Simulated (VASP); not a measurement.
Here is a VASP 6.6.1 calculation.

INCAR

```
  ALGO = Normal
  EDIFF = 1E-6
  ENCUT = 500
  GGA = PE
  GGA_COMPAT = F
  ISIF = 2
  ISMEAR = 0
  LASPH = T
  LCHARG = F
  LREAL = F
  LWAVE = F
  NBANDS = 46
  NELM = 120
  PREC = Accurate
  SIGMA = 0.01
```

KPOINTS

```
k-points
0
Gamma
  6 6 6
```

The input POSCAR:

```
ZnSnP2
1.0
   -2.8252090213      2.8252090213      5.6635693182
    2.8252090213     -2.8252090213      5.6635693182
    2.8252090213      2.8252090213     -5.6635693182
Zn Sn P
2 2 4
Direct
    0.7500000000      0.2500000000      0.5000000000
    0.0000000000      0.0000000000      0.0000000000
    0.2500000000      0.7500000000      0.5000000000
    0.5000000000      0.5000000000      0.0000000000
    0.3750000000      0.3532624373      0.4782624373
    0.6467375627      0.1250000000      0.0217375627
    0.1032624373      0.6250000000      0.9782624373
    0.8750000000      0.8967375627      0.5217375627
```

Potentials or basis: VASP PAW PBE potentials, release 64 (Zn, Sn_d, P).

Run with:

```sh
$ cat potpaw_PBE.64/Zn/POTCAR potpaw_PBE.64/Sn_d/POTCAR potpaw_PBE.64/P/POTCAR > POTCAR
$ mpirun -np 1 vasp_std > vasp.out
```

Question: Predict the largest force.

Answer: 0.063 eV/Å.

Question: What does it give for the band gap on the k mesh?

Answer: 0.84 eV.

Question: Estimate the pressure.

Answer: 2.0 GPa.

Forces on the atoms (eV/Å):
```
Zn   0.000  0.000  0.000
Zn   0.000  0.000  0.000
Sn   0.000  0.000  0.000
Sn   0.000  0.000  0.000
P   -0.063  0.000  0.000
P    0.000  0.063  0.000
P    0.000 -0.063  0.000
P    0.063  0.000  0.000
```

Caveat: spin-orbit coupling is left out, which moves the levels of the heavy elements. A k mesh can miss the band edges.

Time and hardware: the PBE single point behind this (8 atoms in its input) took 7.9 min of wall time on one MPI rank of virtual AMD Turin. The host was shared with other jobs, which can slow a run.
